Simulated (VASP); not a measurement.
# Fe2O3 (Pn-3m) in VASP: a series of runs

Fe2O3 is run at these levels: PBE; tasks: single point.

Program: VASP 6.6.1. These are calculated values, not measurements. Logs are shortened: lines on timing, memory, paths and dates and some standing lists are left out, and cuts for length are marked.

### Step 1. The cell of the first run

Symmetry: Pn-3m, No. 224, cubic system. The conventional cell has a = 4.525 Å, b = 4.525 Å, c = 4.525 Å, α = 90.00°, β = 90.00°, γ = 90.00°. Fe (site symmetry -3m) has 6 O at 1.96 Å within 2.6 Å. O (site symmetry -42m) has 4 Fe at 1.96 Å and 4 O at 2.26 Å within 2.6 Å.

### Step 2. Single point, PBE

Contents of INCAR:

```
ALGO     = Normal         # electronic algorithm
EDIFF    = 1E-6           # SCF threshold, eV
ENCUT    = 520            # plane-wave cutoff, eV
GGA      = PE             # functional
ISIF     = 2              # what is computed and relaxed
ISMEAR   = -1             # smearing method
LASPH    = True           # aspherical terms in the spheres
LCHARG   = False          # write CHGCAR
LREAL    = False          # projectors in reciprocal space
LWAVE    = False          # write WAVECAR
NBANDS   = 45             # bands
NELM     = 100            # most SCF steps
PREC     = Accurate       # precision mode
SIGMA    = 0.06122561905347299 # smearing width, eV
```

Contents of KPOINTS:

```
k-points
0
Gamma
  12 12 12
```

Contents of POSCAR:

```
Fe2O3
1.0
    4.5254219840      0.0000000000      0.0000000000
    0.0000000000      4.5254219840      0.0000000000
    0.0000000000      0.0000000000      4.5254219840
Fe O
4 6
Direct
    0.2500000000      0.2500000000      0.2500000000
    0.7500000000      0.7500000000      0.2500000000
    0.7500000000      0.2500000000      0.7500000000
    0.2500000000      0.7500000000      0.7500000000
    0.5000000000      0.0000000000      0.0000000000
    0.0000000000      0.5000000000      0.0000000000
    0.0000000000      0.0000000000      0.5000000000
    0.5000000000      0.5000000000      0.0000000000
    0.5000000000      0.0000000000      0.5000000000
    0.0000000000      0.5000000000      0.5000000000
```

Potentials or basis: VASP PAW PBE potentials, release 64 (Fe, O).

On the command line:

```
$ cat potpaw_PBE.64/Fe/POTCAR potpaw_PBE.64/O/POTCAR > POTCAR
$ mpirun -np 1 vasp_std > vasp.out
```

OUTCAR:

```text
EDIFF = 1E-6
   ENCUT = 520
   GGA = PE
   ISIF = 2
   ISMEAR = -1
   LASPH = True
   LREAL = False
   NELM = 100
   PREC = Accurate

 ion  position               nearest neighbor table
   1  0.250  0.250  0.250-   5 1.96   6 1.96   7 1.96   8 1.96   9 1.96  10 1.96
   2  0.750  0.750  0.250-   5 1.96   6 1.96   7 1.96   8 1.96   9 1.96  10 1.96
   3  0.750  0.250  0.750-   5 1.96   6 1.96   7 1.96   8 1.96   9 1.96  10 1.96
   4  0.250  0.750  0.750-   5 1.96   6 1.96   7 1.96   8 1.96   9 1.96  10 1.96
   5  0.500  0.000  0.000-   1 1.96   2 1.96   3 1.96   4 1.96
   6  0.000  0.500  0.000-   1 1.96   2 1.96   3 1.96   4 1.96
   7  0.000  0.000  0.500-   1 1.96   2 1.96   3 1.96   4 1.96
   8  0.500  0.500  0.000-   1 1.96   2 1.96   3 1.96   4 1.96
   9  0.500  0.000  0.500-   1 1.96   2 1.96   3 1.96   4 1.96
  10  0.000  0.500  0.500-   1 1.96   2 1.96   3 1.96   4 1.96

  LATTYP: Found a simple cubic cell.
 ALAT       =     4.5254219840

  Lattice vectors:

 A1 = (   4.5254219840,   0.0000000000,   0.0000000000)
 A2 = (   0.0000000000,   4.5254219840,   0.0000000000)
 A3 = (   0.0000000000,   0.0000000000,   4.5254219840)

Analysis of symmetry for initial positions (statically):
=====================================================================
 Subroutine PRICEL returns:
 Original cell was already a primitive cell.

 Routine SETGRP: Setting up the symmetry group for a
 simple cubic supercell.

 Subroutine GETGRP returns: Found 48 space group operations
 (whereof 24 operations were pure point group operations)
 out of a pool of 48 trial point group operations.

The static configuration has the point symmetry T_d .
 The point group associated with its full space group is O_h .

Analysis of symmetry for dynamics (positions and initial velocities):
=====================================================================
 Subroutine PRICEL returns:
 Original cell was already a primitive cell.

 Routine SETGRP: Setting up the symmetry group for a
 simple cubic supercell.

 Subroutine GETGRP returns: Found 48 space group operations
 (whereof 24 operations were pure point group operations)
 out of a pool of 48 trial point group operations.

The dynamic configuration has the point symmetry T_d .
 The point group associated with its full space group is O_h .

 Subroutine INISYM returns: Found 48 space group operations
 (whereof 24 operations are pure point group operations),
 and found     1 'primitive' translations

----------------------------------------------------------------------------------------

                                     Primitive cell

  volume of cell :      92.6781

  direct lattice vectors                    reciprocal lattice vectors
     4.525421984  0.000000000  0.000000000     0.220973868  0.000000000  0.000000000
     0.000000000  4.525421984  0.000000000     0.000000000  0.220973868  0.000000000
     0.000000000  0.000000000  4.525421984     0.000000000  0.000000000  0.220973868

  length of vectors
     4.525421984  4.525421984  4.525421984     0.220973868  0.220973868  0.220973868

  position of ions in fractional coordinates (direct lattice)
     0.250000000  0.250000000  0.250000000
     0.750000000  0.750000000  0.250000000
     0.750000000  0.250000000  0.750000000
     0.250000000  0.750000000  0.750000000
     0.500000000  0.000000000  0.000000000
     0.000000000  0.500000000  0.000000000
     0.000000000  0.000000000  0.500000000
     0.500000000  0.500000000  0.000000000
     0.500000000  0.000000000  0.500000000
     0.000000000  0.500000000  0.500000000

  ion indices of the primitive-cell ions
   primitive index   ion index
                 1           1
                 2           2
                 3           3
                 4           4
                 5           5
                 6           6
                 7           7
                 8           8
                 9           9
                10          10

----------------------------------------------------------------------------------------

 KPOINTS: k-points

Automatic generation of k-mesh.
 Grid dimensions read from file:
 generate k-points for:   12   12   12

 Generating k-lattice:

  Cartesian coordinates                     Fractional coordinates (reciprocal lattice)
     0.018414489  0.000000000  0.000000000     0.083333333  0.000000000  0.000000000
     0.000000000  0.018414489  0.000000000     0.000000000  0.083333333  0.000000000
     0.000000000  0.000000000  0.018414489     0.000000000  0.000000000  0.083333333

  Length of vectors
     0.018414489  0.018414489  0.018414489

  Shift w.r.t. Gamma in fractional coordinates (k-lattice)
     0.000000000  0.000000000  0.000000000

 Subroutine IBZKPT returns following result:
 ===========================================

 Found     84 irreducible k-points:

 Following reciprocal coordinates:
            Coordinates               Weight
  0.000000  0.000000  0.000000      1.000000
[... 51 lines left out ...]
   LORBIT       =      0    0 simple, 1 ext, 2 COOP (PROOUT), +10 PAW based schemes
   GGA     = PE    functional components
   LHFCALC =     F    Hartree Fock is set to
   AEXX    =    0.0000 exact exchange contribution
   IVDW    =     0    specifies the selected vdW correction
   LEPSILON=     F    determine dielectric tensor
   LRPA    =     F    only Hartree local field effects (RPA)
 non-spin polarized calculation
  energy-cutoff  :      520.00
  volume of cell :       92.68
 maximum number of plane-waves:      2517
 NGX is ok and might be reduce to    36
   NGX = 17   NGY = 17   NGZ = 17

 number of electron      68.0000040 magnetization

 Free energy of the ion-electron system (eV)
  ---------------------------------------------------
  ext. energy  EPLUGINS =         0.00000000
  ---------------------------------------------------
  free energy    TOTEN  =       -70.43003989 eV

  energy without entropy =      -70.26376163  energy(sigma->0) =      -70.34690076

 E-fermi :   4.6961     XC(G=0): -12.1134

 val. band max:        4.6920772824   @ k =   0.4167   0.4167   0.4167
 cond. band min:       4.6962892911   @ k =   0.4167   0.3333   0.0000
 fundamental gap:      0.0042120088
 Fermi energy:         4.6960765399

 k-point     1 :       0.0000    0.0000    0.0000
  band No.  band energies     occupation
      1     -16.1484      2.00000
      2     -14.5356      2.00000
      3     -14.5356      2.00000
      4     -13.3773      2.00000
      5     -13.3773      2.00000
      6     -12.3302      2.00000
[... 37 lines left out ...]
     44       7.4386      0.00000
     45       8.3956      0.00000

 k-point     2 :       0.0833    0.0000    0.0000
  band No.  band energies     occupation
      1     -16.1232      2.00000
      2     -14.5635      2.00000
      3     -14.5190      2.00000
      4     -13.4011      2.00000
      5     -13.3658      2.00000
      6     -12.3621      2.00000
[... 37 lines left out ...]
     44       7.4068      0.00000
     45       8.5551      0.00000

 k-point     3 :       0.1667    0.0000    0.0000
  band No.  band energies     occupation
      1     -16.0487      2.00000
      2     -14.6458      2.00000
      3     -14.4699      2.00000
      4     -13.4699      2.00000
      5     -13.3322      2.00000
      6     -12.4501      2.00000
[... 37 lines left out ...]
     44       7.3226      0.00000
     45       8.9512      0.00000

 k-point     4 :       0.2500    0.0000    0.0000
  band No.  band energies     occupation
      1     -15.9283      2.00000
      2     -14.7782      2.00000
      3     -14.3903      2.00000
      4     -13.5766      2.00000
      5     -13.2770      2.00000
      6     -12.5756      2.00000
[... 901 lines left out ...]
     44       7.1380      0.00000
     45      11.0974      0.00000

 k-point    23 :       0.3333    0.3333    0.0000
  band No.  band energies     occupation
      1     -15.4378      2.00000
      2     -14.8837      2.00000
      3     -14.3641      2.00000
      4     -13.8784      2.00000
      5     -13.3246      2.00000
      6     -13.0417      2.00000
[... 37 lines left out ...]
     44       7.2475      0.00000
     45      10.9387      0.00000

 k-point    24 :       0.4167    0.3333    0.0000
  band No.  band energies     occupation
      1     -15.2793      2.00000
      2     -14.9726      2.00000
      3     -14.2886      2.00000
      4     -14.0138      2.00000
      5     -13.2970      2.00000
      6     -13.1483      2.00000
[... 37 lines left out ...]
     44       7.2136      0.00000
     45      11.2314      0.00000

 [... further k-points ...]
[... 5 lines left out ...]
  --------------------------------------------------------------------------------------
  -------------------------------------------------------------------------------------
  Total       -1.8479077     -1.8479077     -1.8479077      0.0000000      0.0000000      0.0000000
  in kB      -31.9457888    -31.9457888    -31.9457888      0.0000000      0.0000000      0.0000000
  external PRESSURE =     -31.9457888 kB  Pullay stress =       0.0000000 kB

 VOLUME and BASIS-vectors are now :
 -----------------------------------------------------------------------------
  energy-cutoff  :      520.00
  volume of cell :       92.68
      direct lattice vectors                 reciprocal lattice vectors
     4.525421984  0.000000000  0.000000000     0.220973868  0.000000000  0.000000000
     0.000000000  4.525421984  0.000000000     0.000000000  0.220973868  0.000000000
     0.000000000  0.000000000  4.525421984     0.000000000  0.000000000  0.220973868

 POSITION                                       TOTAL-FORCE (eV/Angst)
 -----------------------------------------------------------------------------------
      1.13136      1.13136      1.13136        -0.000000      0.000000     -0.000000
      3.39407      3.39407      1.13136         0.000000     -0.000000     -0.000000
      3.39407      1.13136      3.39407        -0.000000     -0.000000      0.000000
      1.13136      3.39407      3.39407         0.000000      0.000000      0.000000
      2.26271      0.00000      0.00000        -0.000000      0.000000     -0.000000
      0.00000      2.26271      0.00000        -0.000000      0.000000     -0.000000
      0.00000      0.00000      2.26271        -0.000000      0.000000     -0.000000
      2.26271      2.26271      0.00000        -0.000000      0.000000     -0.000000
      2.26271      0.00000      2.26271        -0.000000      0.000000      0.000000
      0.00000      2.26271      2.26271        -0.000000      0.000000     -0.000000
 -----------------------------------------------------------------------------------
    total drift:                               -0.000000      0.000000     -0.000000

  FREE ENERGIE OF THE ION-ELECTRON SYSTEM (eV)
  ---------------------------------------------------
  free  energy   TOTEN  =       -70.4300398920 eV

  energy  without entropy=      -70.2637616278  energy(sigma->0) =      -70.34690076
```

Wall time 4 min (1 thread of AMD EPYC 9R45 (Zen 5), shared host); peak memory 0.34 GiB.

What came out:

* Free energy: -70.4300 eV
* Pressure: -3.2 GPa
* Band gap on the k mesh: zero (bands 34 and 35 overlap by 0.34 eV)

Caveat: the cell stands under tension; the run has no spin polarisation; semilocal functionals often make such compounds metallic where correlation or magnetic order opens a gap, which also shifts bond lengths. Spin polarisation is off, so any magnetic state and its effect on volume and gap are missing.

### Step 3. Single point, PBE

This run uses another cell than the first one, of 9.45 Å³/atom.

Contents of INCAR:

```
SYSTEM = Fe2O3
PREC     = Accurate       ! precision mode
ENCUT    = 520            ! plane-wave cutoff, eV
EDIFF    = 1E-6           ! SCF threshold, eV
ISMEAR   = -1             ! smearing method
SIGMA    = 0.06122561905347299 ! smearing width, eV
LREAL    = .False.        ! projectors in reciprocal space
LASPH    = .True.         ! aspherical terms in the spheres
NELM     = 80             ! most SCF steps
ALGO     = Normal         ! electronic algorithm
ISIF     = 2              ! what is computed and relaxed
LWAVE    = .False.        ! write WAVECAR
LCHARG   = .False.        ! write CHGCAR
GGA      = PE             ! functional
NBANDS   = 45             ! bands
```

Contents of KPOINTS:

```
regular mesh
0
Gamma
  12 12 12
  0 0 0
```

POSCAR: that of step 2 with these lines changed.

```diff
@@ -2,5 +2,5 @@
 1.0
-    4.5254219840      0.0000000000      0.0000000000
-    0.0000000000      4.5254219840      0.0000000000
-    0.0000000000      0.0000000000      4.5254219840
+    4.5548086644      0.0000000000      0.0000000000
+    0.0000000000      4.5548086644      0.0000000000
+    0.0000000000      0.0000000000      4.5548086644
 Fe O
```

Potentials or basis: VASP PAW PBE potentials, release 64 (Fe, O).

On the command line:

```
$ cat potpaw_PBE.64/Fe/POTCAR potpaw_PBE.64/O/POTCAR > POTCAR
$ mpirun -np 1 vasp_std > vasp.out
```

Run time: 4.2 min. Hardware: 1 thread of AMD EPYC 9R45 (Zen 5), shared host; peak memory 0.35 GiB.

The run converged. Its results:

```
Free energy            : -70.3720 eV
Pressure               : -7.4 GPa
Band gap on the k mesh : zero (bands 34 and 35 overlap by 0.32 eV)
```

Levels at points of the mesh, in eV from the Fermi level:
| k point | band 32 | band 33 | band 34 | band 35 | band 36 | band 37 |
| --- | --- | --- | --- | --- | --- | --- |
| (0.00, 0.00, 0.00) | -0.42 | -0.42 | 0.32 | 0.32 | 0.32 | 0.51 |
| (0.50, 0.00, 0.00) | -0.33 | 0.03 | 0.03 | 0.15 | 0.15 | 1.01 |
| (0.50, 0.50, 0.00) | -0.31 | -0.03 | -0.03 | 0.08 | 0.08 | 1.35 |
| (0.50, 0.50, 0.50) | -0.58 | -0.58 | 0.05 | 0.05 | 0.05 | 0.71 |

Caveat: the cell stands under tension; the run has no spin polarisation; semilocal functionals often make such compounds metallic where correlation or magnetic order opens a gap, which also shifts bond lengths. With open d or f shells a metallic result of PBE can be an artefact of self-interaction; +U or a hybrid may open a gap.

### Step 4. Single point, PBE

This run uses another cell than the first one, of 9.09 Å³/atom.

Contents of INCAR:

```
PREC = Accurate
ENCUT = 520
EDIFF = 1E-6
ISMEAR = -1
SIGMA = 0.06122561905347299
LREAL = False
LASPH = True
NELM = 100
ALGO = Normal
ISIF = 2
LWAVE = False
LCHARG = True
GGA = PE
LELF = True
LVHAR = True
NBANDS = 45
```

Contents of KPOINTS:

```
regular mesh
0
Gamma
  12 12 12
```

POSCAR: that of step 3 with these lines changed.

```diff
@@ -2,5 +2,5 @@
 1.0
-    4.5548086644      0.0000000000      0.0000000000
-    0.0000000000      4.5548086644      0.0000000000
-    0.0000000000      0.0000000000      4.5548086644
+    4.4956486089      0.0000000000      0.0000000000
+    0.0000000000      4.4956486089      0.0000000000
+    0.0000000000      0.0000000000      4.4956486089
 Fe O
```

On the command line:

```
$ cat potpaw_PBE.64/Fe/POTCAR potpaw_PBE.64/O/POTCAR > POTCAR
$ mpirun -np 1 vasp_std > vasp.out
```

It took 2.9 min on 1 thread of Intel Xeon 6975P-C (Granite Rapids), shared host; peak memory 0.36 GiB.

The run converged. Its results:

```yaml
Free_energy: -70.4376 eV
Pressure: 1.5 GPa
Band_gap_on_the_k_mesh: zero (bands 34 and 35 overlap by 0.35 eV)
```

Levels at points of the mesh, in eV from the Fermi level:
```tsv
k point	band 30	band 31	band 32	band 33	band 34	band 35	band 36	band 37	band 38	band 39
(0.00, 0.00, 0.00)	-0.65	-0.45	-0.45	-0.45	0.34	0.34	0.34	0.59	0.59	2.44
(0.50, 0.00, 0.00)	-0.52	-0.34	-0.34	0.03	0.03	0.16	0.16	1.11	1.11	1.95
(0.50, 0.50, 0.00)	-0.57	-0.32	-0.32	-0.03	-0.03	0.09	0.09	1.44	1.44	1.69
(0.50, 0.50, 0.50)	-0.81	-0.62	-0.62	-0.62	0.05	0.05	0.05	0.81	0.81	0.81
```

Caveat: the run has no spin polarisation; semilocal functionals often make such compounds metallic where correlation or magnetic order opens a gap, which also shifts bond lengths.

### Step 5. Single point, PBE

Contents of INCAR:

```
SYSTEM = Fe2O3
  PREC = Accurate
  ENCUT = 520
  EDIFF = 1E-6
  ISMEAR = -1
  SIGMA = 0.06122561905347299
  LREAL = .False.
  LASPH = .True.
  NELM = 60
  ALGO = Normal
  ISIF = 2
  LWAVE = .False.
  LCHARG = .True.
  GGA = PE
  LELF = .True.
  LVHAR = .True.
  NBANDS = 45
```

Contents of KPOINTS:

```
Automatic mesh
0
Gamma
  12 12 12
  0 0 0
```

POSCAR: that of step 4 with these lines changed.

```diff
@@ -2,5 +2,5 @@
 1.0
-    4.4956486089      0.0000000000      0.0000000000
-    0.0000000000      4.4956486089      0.0000000000
-    0.0000000000      0.0000000000      4.4956486089
+    4.5254219840      0.0000000000      0.0000000000
+    0.0000000000      4.5254219840      0.0000000000
+    0.0000000000      0.0000000000      4.5254219840
 Fe O
```

On the command line:

```
$ cat potpaw_PBE.64/Fe/POTCAR potpaw_PBE.64/O/POTCAR > POTCAR
$ mpirun -np 1 vasp_std > vasp.out
```

Wall time 3.1 min (1 thread of Intel Xeon 6975P-C (Granite Rapids), shared host); peak memory 0.37 GiB.

The run converged. Its results:

| Property | Result |
| --- | --- |
| Free energy | -70.4300 eV |
| Pressure | -3.2 GPa |
| Band gap on the k mesh | zero (bands 34 and 35 overlap by 0.34 eV) |

Levels at points of the mesh, in eV from the Fermi level:
```csv
k point,band 31,band 32,band 33,band 34,band 35,band 36,band 37,band 38
"(0.00, 0.00, 0.00)",-0.44,-0.44,-0.44,0.33,0.33,0.33,0.55,0.55
"(0.50, 0.00, 0.00)",-0.34,-0.34,0.03,0.03,0.16,0.16,1.06,1.06
"(0.50, 0.50, 0.00)",-0.32,-0.32,-0.03,-0.03,0.08,0.08,1.39,1.39
"(0.50, 0.50, 0.50)",-0.60,-0.60,-0.60,0.05,0.05,0.05,0.76,0.76
```

Caveat: the cell stands under tension; the run has no spin polarisation; semilocal functionals often make such compounds metallic where correlation or magnetic order opens a gap, which also shifts bond lengths.

### Step 6. The runs side by side

| cell | gap on the mesh (eV) | pressure (GPa) |
| --- | --- | --- |
| a = 4.525 Å, 10 atoms | none | -3.2 |
| a = 4.555 Å, 10 atoms | none | -7.4 |
| a = 4.496 Å, 10 atoms | none | 1.5 |

Alike in all rows: task single point; level PBE; potentials or basis VASP PAW PBE potentials, release 64 (Fe, O); no spin polarisation; k mesh 12 × 12 × 12; cutoff (eV) 520; smearing fermi-dirac 0.0612256 eV.

Caveats: the run has no spin polarisation; semilocal functionals often make such compounds metallic where correlation or magnetic order opens a gap, which also shifts bond lengths; the cell stands under tension (at least some runs).

Absolute energies hang on the potentials; compare differences alone.
